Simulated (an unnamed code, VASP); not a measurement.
## One calculation of InSb, two programs

POSCAR

```
InSb
1.0
    0.0000000000      3.2795130081      3.1483324877
    3.2795130081      0.0000000000      3.1483324877
    3.2795130081      3.2795130081      0.0000000000
In Sb
1 1
Direct
    0.0000000000      0.0000000000      0.0000000000
    0.2500000000      0.2500000000      0.2500000000
```

INCAR.step1

```
SYSTEM = InSb
PREC = Accurate ; ENCUT = 520
EDIFF = 1E-5 ; ISMEAR = -1
SIGMA = 0.02 ; LREAL = .False.
LASPH = .True. ; NELM = 100
ALGO = Normal ; ISIF = 2
LWAVE = .True. ; NBANDS = 16
GGA = PE
```

File INCAR.step2:

```
SYSTEM = InSb
PREC = Accurate ; ENCUT = 520
EDIFF = 1E-7 ; ISMEAR = -1
SIGMA = 0.02 ; LREAL = .False.
LASPH = .True. ; NELM = 100
ALGO = Normal ; ISIF = 2
LWAVE = .False. ; LCHARG = .True.
GGA = PE ; LHFCALC = .True.
HFSCREEN = 0.2079 ; PRECFOCK = Normal
LELF = .True. ; LVHAR = .True.
NBANDS = 16 ; ISTART = 1
```

Contents of KPOINTS:

```
regular mesh
0
Gamma
  4 4 4
  0 0 0
```

Input for the unnamed code:

```yaml
crystal:
  lattice:
    - [0.0, 3.2795130081, 3.1483324877]
    - [3.2795130081, 0.0, 3.1483324877]
    - [3.2795130081, 3.2795130081, 0.0]
  atoms:
    - { symbol: In, position: [0.0, 0.0, 0.0] }
    - { symbol: Sb, position: [0.25, 0.25, 0.25] }
kpoints:
  mp_grid: { grid: [4, 4, 4] }
  band_path:
    path:
      - [0.0, 0.0, 0.0]
      - [-0.5, -0.5, 0.0]
      - [-0.375, -0.375, 0.25]
      - [-0.375, 0.0, 0.375]
      - [0.0, 0.0, 0.5]
      - [-0.5, -0.25, 0.25]
      - [-0.015625, 0.0, -0.015625]
    npoints: 1
hamiltonian:
  xc: hse06
scf:
  occupations: { method: fermi_dirac, width: 0.02 }
  n_extra_bands: 4
output:
  forces: true
  stress: true
  eigenvalues: true
```

Change from the starting cell: uniaxial_z strain -4.0%.

Alike in both runs: task single point; functional HSE06; k mesh 4 × 4 × 4; occupations fermi-dirac, width 0.02 eV; no spin polarisation.

|  | VASP | unnamed code |
| --- | --- | --- |
| version | VASP 6.6.1 | unnamed code |
| potentials or method | VASP PAW PBE potentials, release 64 (In_d, Sb) | plane waves, PAW |
| plane-wave cutoff (eV) | 520 | 420 |
| valence electrons in the cell | 18 | 28 |

VASP gave:

- pressure (GPa): 1.3
- traceless stress, the component that is largest in VASP (GPa): 0.86

Problem. Which values does the unnamed code return?

Solution. Pressure (GPa): 1.8; traceless stress, the component that is largest in VASP (GPa): 0.83.

VASP's potentials hold 18 valence electrons a cell and the unnamed code's 28, so a difference there can come from the potentials and not from the codes. The unnamed code's warnings: stress exchange threshold loose, stress scf threshold loose.

The k mesh is coarse, so the values compare programs but aren't converged. Neither program's run includes spin-orbit coupling.

How long it took:

- unnamed code: 19 s of wall time on 4 threads of an Intel Xeon Platinum 8488C (Sapphire Rapids), started by `dft run input.yaml --threads 4 --pin off --max-ram 4608MiB --backend cpu --events-out ev --progress --plain --runs-dir out`.

Each run was timed once on a host shared with other jobs, which can slow it. A time includes anything else that the run computed. The unnamed code was a development build.
